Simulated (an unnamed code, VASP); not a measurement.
One calculation of GaN, two programs

```xyz
4
Lattice="3.2786 0.0000 0.0000 -1.6393 2.8394 0.0000 0.0000 0.0000 5.1107" Properties=species:S:1:pos:R:3 pbc="T T T"
Ga    0.0000    1.8929   -0.0216
Ga    1.6393    0.9465    2.5338
N     0.0000    1.8929    1.9381
N     1.6393    0.9465    4.4935
```

Change from the starting cell: epitaxial_xy strain +3.0%.

Alike in both runs: task single point; functional r2SCAN; k mesh 12 × 12 × 6; non-collinear spin, spin-orbit coupling.

```csv
,VASP,unnamed code
version,VASP 6.6.1,unnamed code
potentials or method,"VASP PAW PBE potentials, release 64 (Ga_d, N)","plane waves, PAW"
plane-wave cutoff (eV),520,500
occupations,"gaussian, width 0.01 eV",fixed
valence electrons in the cell,36,36
```

|  | VASP | unnamed code | unnamed code less VASP |
| --- | --- | --- | --- |
| pressure (GPa) | -7.2 | -8.0 | -0.79 |
| traceless stress, the component that is largest in VASP (GPa) | 8.10 | 8.02 | -0.089 |
| rms of the force components (eV/Å) | 0.007 | 0.001 | -0.0057 |

VASP's potentials were made for PBE, not for r2SCAN. Atom by atom the forces differ by 0.006 eV/Å (rms over components).

How long it took:

- unnamed code: 9.8 s of wall time on 1 NVIDIA H100 GPU, with 2 threads of an AMD EPYC 7R13 (Zen 3).

Each time is that of a single run on a shared host, so it is rough. A run may also have computed things that aren't shown. The unnamed code was a development build.
